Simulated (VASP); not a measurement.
# TiB2 (P4_2/mnm) in VASP: single point with PBE

Aim: the single point of TiB2 with PBE.

Everything below comes from runs of VASP 6.6.1. Logs are shortened: lines on timing, memory, paths and dates and some standing lists are left out, and cuts for length are marked.

## 1. The cell of the first run

Symmetry: P4_2/mnm, No. 136, tetragonal system. The conventional cell has a = 4.136 Å, b = 4.136 Å, c = 4.321 Å, α = 90.00°, β = 90.00°, γ = 90.00°. Within 2.8 Å of Ti (site symmetry mmm) lie 6 B at 2.15 to 2.29 Å. B (site symmetry m2m) has 1 B at 1.55 Å and 1 Ti at 2.15 Å within 2.2 Å.

## 2. Single point, PBE

INCAR reads:

```
SYSTEM = TiB2
PREC = Accurate
ENCUT = 500
EDIFF = 1E-6
ISMEAR = 0
SIGMA = 0.1
LREAL = .FALSE.
LASPH = .TRUE.
NELM = 120
ALGO = Normal
ISIF = 2
LWAVE = .FALSE.
LCHARG = .FALSE.
GGA = PE
NBANDS = 27
GGA_COMPAT = .FALSE.
```

KPOINTS reads:

```
regular mesh
0
G
  6 6 6
  0 0 0
```

POSCAR reads:

```
TiB2
1.0
    4.1360002622      0.0000000000      0.0000000000
    0.0000000000      4.1360002622      0.0000000000
    0.0000000000      0.0000000000      4.3212794158
Ti B
2 4
Direct
    0.0000000000      0.0000000000      0.0000000000
    0.5000000000      0.5000000000      0.5000000000
    0.3678819549      0.3678819549      0.0000000000
    0.1321180451      0.8678819549      0.5000000000
    0.6321180451      0.6321180451      0.0000000000
    0.8678819549      0.1321180451      0.5000000000
```

Potentials or basis: VASP PAW PBE potentials, release 64 (Ti_sv, B).

Run with:

```
$ cat potpaw_PBE.64/Ti_sv/POTCAR potpaw_PBE.64/B/POTCAR > POTCAR
$ mpirun -np 1 vasp_std > vasp.out
```

OUTCAR:

```text
SYSTEM = TiB2
   PREC = Accurate
   ENCUT = 500
   EDIFF = 1E-6
   ISMEAR = 0
   LREAL = .FALSE.
   LASPH = .TRUE.
   NELM = 120
   ISIF = 2
   GGA = PE

 ion  position               nearest neighbor table
   1  0.000  0.000  0.000-   3 2.15   5 2.15   4 2.29   6 2.29   4 2.29   6 2.29
   2  0.500  0.500  0.500-   4 2.15   6 2.15   5 2.29   3 2.29   3 2.29   5 2.29
   3  0.368  0.368  0.000-   5 1.55   1 2.15   2 2.29   2 2.29
   4  0.132  0.868  0.500-   6 1.55   2 2.15   1 2.29   1 2.29
   5  0.632  0.632  0.000-   3 1.55   1 2.15   2 2.29   2 2.29
   6  0.868  0.132  0.500-   4 1.55   2 2.15   1 2.29   1 2.29

  LATTYP: Found a simple tetragonal cell.
 ALAT       =     4.1360002622
 C/A-ratio  =     1.0447966977

  Lattice vectors:

 A1 = (   4.1360002622,   0.0000000000,   0.0000000000)
 A2 = (   0.0000000000,   4.1360002622,   0.0000000000)
 A3 = (   0.0000000000,   0.0000000000,   4.3212794158)

Analysis of symmetry for initial positions (statically):
=====================================================================
 Subroutine PRICEL returns:
 Original cell was already a primitive cell.

 Routine SETGRP: Setting up the symmetry group for a
 simple tetragonal supercell.

 Subroutine GETGRP returns: Found 16 space group operations
 (whereof  8 operations were pure point group operations)
 out of a pool of 16 trial point group operations.

The static configuration has the point symmetry D_2h.
 The point group associated with its full space group is D_4h.

Analysis of symmetry for dynamics (positions and initial velocities):
=====================================================================
 Subroutine PRICEL returns:
 Original cell was already a primitive cell.

 Routine SETGRP: Setting up the symmetry group for a
 simple tetragonal supercell.

 Subroutine GETGRP returns: Found 16 space group operations
 (whereof  8 operations were pure point group operations)
 out of a pool of 16 trial point group operations.

The dynamic configuration has the point symmetry D_2h.
 The point group associated with its full space group is D_4h.

 Subroutine INISYM returns: Found 16 space group operations
 (whereof  8 operations are pure point group operations),
 and found     1 'primitive' translations

----------------------------------------------------------------------------------------

                                     Primitive cell

  volume of cell :      73.9220

  direct lattice vectors                    reciprocal lattice vectors
     4.136000262  0.000000000  0.000000000     0.241779482  0.000000000  0.000000000
     0.000000000  4.136000262  0.000000000     0.000000000  0.241779482  0.000000000
     0.000000000  0.000000000  4.321279416     0.000000000  0.000000000  0.231412946

  length of vectors
     4.136000262  4.136000262  4.321279416     0.241779482  0.241779482  0.231412946

  position of ions in fractional coordinates (direct lattice)
     0.000000000  0.000000000  0.000000000
     0.500000000  0.500000000  0.500000000
     0.367881955  0.367881955  0.000000000
     0.132118045  0.867881955  0.500000000
     0.632118045  0.632118045  0.000000000
     0.867881955  0.132118045  0.500000000

  ion indices of the primitive-cell ions
   primitive index   ion index
                 1           1
                 2           2
                 3           3
                 4           4
                 5           5
                 6           6

----------------------------------------------------------------------------------------

 KPOINTS: regular mesh

Automatic generation of k-mesh.
 Grid dimensions read from file:
 generate k-points for:    6    6    6

 Generating k-lattice:

  Cartesian coordinates                     Fractional coordinates (reciprocal lattice)
     0.040296580  0.000000000  0.000000000     0.166666667  0.000000000  0.000000000
     0.000000000  0.040296580  0.000000000     0.000000000  0.166666667  0.000000000
     0.000000000  0.000000000  0.038568824     0.000000000  0.000000000  0.166666667

  Length of vectors
     0.040296580  0.040296580  0.038568824

  Shift w.r.t. Gamma in fractional coordinates (k-lattice)
     0.000000000  0.000000000  0.000000000

 Subroutine IBZKPT returns following result:
 ===========================================

 Found     40 irreducible k-points:

 Following reciprocal coordinates:
            Coordinates               Weight
  0.000000  0.000000  0.000000      1.000000
  0.166667  0.000000  0.000000      4.000000
  0.333333  0.000000  0.000000      4.000000
  0.500000  0.000000  0.000000      2.000000
  0.166667  0.166667  0.000000      4.000000
  0.333333  0.166667  0.000000      8.000000
[... 16 lines left out ...]
  0.333333  0.000000  0.333333      8.000000
  0.500000  0.000000  0.333333      4.000000
 [... further k-points ...]
   k-points           NKPTS =     40   k-points in BZ     NKDIM =     40   number of bands    NBANDS=     27
   number of dos      NEDOS =    301   number of ions     NIONS =      6
   total plane-waves  NPLWV =  28800
   dimension x,y,z NGX =    30 NGY =   30 NGZ =   32
   dimension x,y,z NGXF=    60 NGYF=   60 NGZF=   64
   ions per type =               2   4
   NGX,Y,Z   is equivalent  to a cutoff of  12.06, 12.06, 12.31 a.u.
   NGXF,Y,Z  is equivalent  to a cutoff of  24.12, 24.12, 24.62 a.u.
 SYSTEM =  TiB2
   PREC   = accura    normal or accurate (medium, high low for compatibility)
   ISTART =      0    job   : 0-new  1-cont  2-samecut
   ICHARG =      2    charge: 1-file 2-atom 10-const
   ISPIN  =      1    spin polarized calculation?
   LNONCOLLINEAR =      F non collinear calculations
   LSORBIT =      F    spin-orbit coupling
   LASPH  =      T    aspherical Exc in radial PAW
   ENCUT  =  500.0 eV  36.75 Ry    6.06 a.u.   7.54  7.54  7.88*2*pi/ulx,y,z
   NELM   =    120;   NELMIN=  2; NELMDL= -5     # of ELM steps
   EDIFF  = 0.1E-05   stopping-criterion for ELM
   LREAL  =      F    real-space projection
   EDIFFG = 0.1E-04   stopping-criterion for IOM
   NSW    =      0    number of steps for IOM
   IBRION =     -1    ionic relax: 0-MD 1-quasi-New 2-CG
   NFREE  =      0    steps in history (QN), initial steepest desc. (CG)
   ISIF   =      2    stress and relaxation
   ISYM   =      2    0-nonsym 1-usesym 2-fastsym
   POTIM  = 0.5000    time-step for ionic-motion
   TEBEG  =    0.0;   TEEND  =   0.0 temperature during run
   PSTRESS=    0.0 pullay stress
   NELECT =      36.0000    total number of electrons
   NUPDOWN=      -1.0000    fix difference up-down
   EMIN   =  10.00;   EMAX   =-10.00  energy-range for DOS
   EFERMI =   0.00;   METHOD = LEGACY
   ISMEAR =     0;   SIGMA  =   0.10  broadening in eV -4-tet -1-fermi 0-gaus
   EFERMI_NEDOS =   21; number of points for ismear=-14 and -15
   IALGO  =     38    algorithm
   IMIX   =      4    mixing-type and parameters
     AMIX     =   0.40;   BMIX     =  1.00
     AMIX_MAG =   1.60;   BMIX_MAG =  1.00
  volume/ion in A,a.u.               =      12.32        83.14
  Fermi-wavevector in a.u.,A,eV,Ry     =   1.288006  2.433978 22.571509  1.658959
  Thomas-Fermi vector in A             =   2.419986
   LORBIT       =      0    0 simple, 1 ext, 2 COOP (PROOUT), +10 PAW based schemes
   GGA     = PE    functional components
   LHFCALC =     F    Hartree Fock is set to
   AEXX    =    0.0000 exact exchange contribution
   IVDW    =     0    specifies the selected vdW correction
   LEPSILON=     F    determine dielectric tensor
   LRPA    =     F    only Hartree local field effects (RPA)
 non-spin polarized calculation
 Gauss-broadening in eV      SIGMA  =   0.10
  energy-cutoff  :      500.00
  volume of cell :       73.92
 maximum number of plane-waves:      1920
   NGX = 15   NGY = 15   NGZ = 15

 number of electron      36.0000013 magnetization

 Free energy of the ion-electron system (eV)
  ---------------------------------------------------
  ext. energy  EPLUGINS =         0.00000000
  ---------------------------------------------------
  free energy    TOTEN  =       -39.10315429 eV

  energy without entropy =      -39.09215667  energy(sigma->0) =      -39.09765548

 E-fermi :   5.6224     XC(G=0): -10.8905

 val. band max:        5.5804109226   @ k =   0.5000   0.0000   0.0000
 cond. band min:       5.6304797482   @ k =   0.3333   0.3333   0.0000
 fundamental gap:      0.0500688256
 Fermi energy:         5.6224193750

 k-point     1 :       0.0000    0.0000    0.0000
  band No.  band energies     occupation
      1     -51.3957      2.00000
      2     -51.3859      2.00000
      3     -27.8313      2.00000
      4     -27.8313      2.00000
      5     -27.5910      2.00000
      6     -27.5910      2.00000
[... 19 lines left out ...]
     26       7.5691      0.00000
     27       9.8140      0.00000

 k-point     2 :       0.1667    0.0000    0.0000
  band No.  band energies     occupation
      1     -51.3950      2.00000
      2     -51.3865      2.00000
      3     -27.8320      2.00000
      4     -27.8316      2.00000
      5     -27.5929      2.00000
      6     -27.5924      2.00000
[... 19 lines left out ...]
     26       8.2249      0.00000
     27       9.7439      0.00000

 k-point     3 :       0.3333    0.0000    0.0000
  band No.  band energies     occupation
      1     -51.3930      2.00000
      2     -51.3881      2.00000
      3     -27.8331      2.00000
      4     -27.8324      2.00000
      5     -27.5964      2.00000
      6     -27.5956      2.00000
[... 19 lines left out ...]
     26       8.8721      0.00000
     27       9.4390      0.00000

 k-point     4 :       0.5000    0.0000    0.0000
  band No.  band energies     occupation
      1     -51.3905      2.00000
      2     -51.3905      2.00000
      3     -27.8332      2.00000
      4     -27.8332      2.00000
      5     -27.5976      2.00000
      6     -27.5976      2.00000
[... 19 lines left out ...]
     26       8.8129      0.00000
     27       9.7099      0.00000
[... 516 lines left out ...]
      4     -27.8309      2.00000
      5     -27.5955      2.00000
      6     -27.5952      2.00000
[... 19 lines left out ...]
     26       8.8778      0.00000
     27      10.1995      0.00000

 k-point    23 :       0.3333    0.0000    0.3333
  band No.  band energies     occupation
      1     -51.3917      2.00000
      2     -51.3893      2.00000
      3     -27.8337      2.00000
      4     -27.8332      2.00000
      5     -27.6010      2.00000
      6     -27.6008      2.00000
[... 19 lines left out ...]
     26       9.3487      0.00000
     27       9.4360      0.00000

 k-point    24 :       0.5000    0.0000    0.3333
  band No.  band energies     occupation
      1     -51.3904      2.00000
      2     -51.3904      2.00000
      3     -27.8347      2.00000
      4     -27.8347      2.00000
      5     -27.6034      2.00000
      6     -27.6034      2.00000
[... 19 lines left out ...]
     26       8.6515      0.00000
     27       9.7295      0.00000

 [... further k-points ...]
[... 5 lines left out ...]
  --------------------------------------------------------------------------------------
  -------------------------------------------------------------------------------------
  Total        0.0339170      0.0339170      0.0554613      0.0000000      0.0000000      0.0000000
  in kB        0.7351142      0.7351142      1.2020639      0.0000000      0.0000000      0.0000000
  external PRESSURE =       0.8907641 kB  Pullay stress =       0.0000000 kB

 VOLUME and BASIS-vectors are now :
 -----------------------------------------------------------------------------
  energy-cutoff  :      500.00
  volume of cell :       73.92
      direct lattice vectors                 reciprocal lattice vectors
     4.136000262  0.000000000  0.000000000     0.241779482  0.000000000  0.000000000
     0.000000000  4.136000262  0.000000000     0.000000000  0.241779482  0.000000000
     0.000000000  0.000000000  4.321279416     0.000000000  0.000000000  0.231412946

 POSITION                                       TOTAL-FORCE (eV/Angst)
 -----------------------------------------------------------------------------------
      0.00000      0.00000      0.00000         0.000000     -0.000000     -0.000000
      2.06800      2.06800      2.16064         0.000000     -0.000000     -0.000000
      1.52156      1.52156      0.00000        -0.021390     -0.021390      0.000000
      0.54644      3.58956      2.16064         0.021390     -0.021390     -0.000000
      2.61444      2.61444      0.00000         0.021390      0.021390     -0.000000
      3.58956      0.54644      2.16064        -0.021390      0.021390     -0.000000
 -----------------------------------------------------------------------------------
    total drift:                                0.000000      0.000000      0.000000

  FREE ENERGIE OF THE ION-ELECTRON SYSTEM (eV)
  ---------------------------------------------------
  free  energy   TOTEN  =       -39.1031542914 eV

  energy  without entropy=      -39.0921566698  energy(sigma->0) =      -39.09765548
```

Run time: 67 s. Hardware: 1 thread of Intel Xeon 8481C, shared host; peak memory 0.21 GiB.

Results:

```
Free energy            : -39.1032 eV
Pressure               : 0.1 GPa
Largest force          : 0.030 eV/Å
Band gap on the k mesh : zero (bands 18 and 19 overlap by 1.90 eV)
```

Forces in eV/Å, atoms in the order of the input:
```
Ti   0.000  0.000  0.000
Ti   0.000  0.000  0.000
B   -0.021 -0.021  0.000
B    0.021 -0.021  0.000
B    0.021  0.021  0.000
B   -0.021  0.021  0.000
```

The gap in the log of VASP goes by the Fermi energy; the results here count the filled bands.